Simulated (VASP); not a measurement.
Here is a VASP 6.6.1 calculation.

INCAR

```
SYSTEM = Al
  PREC = Accurate
  ENCUT = 500
  EDIFF = 1E-7
  ISMEAR = -1
  SIGMA = 0.05
  LREAL = .False.
  LASPH = .True.
  NELM = 120
  ALGO = Normal
  ISIF = 4
  LWAVE = .False.
  LCHARG = .False.
  GGA = PS
  IBRION = 2
  NSW = 50
  EDIFFG = -0.005
  GGA_COMPAT = .False.
  NELMIN = 4
```

File KPOINTS:

```
Automatic mesh
0
Gamma
  17 17 9
  0 0 0
```

POSCAR

```
Al
1.0
    2.7517658598      0.0000000000      0.0000000000
   -1.3758829299      2.3830991398      0.0000000000
    0.0000000000      0.0000000000      4.4766010580
Al
2
Direct
    0.3333333333      0.6666666667      0.2500000000
    0.6666666667      0.3333333333      0.7500000000
```

Potentials or basis: VASP PAW PBE potentials, release 64 (Al).

Launch:

```console
$ cat potpaw_PBE.64/Al/POTCAR > POTCAR
$ mpirun -np 1 vasp_std > vasp.out
```

**Question.** What does it give for the band gap on the k mesh?

**Answer.** Zero (bands 3 and 4 overlap by 6.69 eV).

Final structure:
```
Al
1.0
     2.74930    0.00000    0.00000
    -1.37465    2.38096    0.00000
     0.00000    0.00000    4.48464
Al
2
Direct
  0.33333 0.66667 0.25000
  0.66667 0.33333 0.75000
```

The PBEsol cell relaxation behind this (2 atoms in its input) took 19 s of wall time on one MPI rank of Intel Xeon 8481C. The host was shared, so the time is rough.
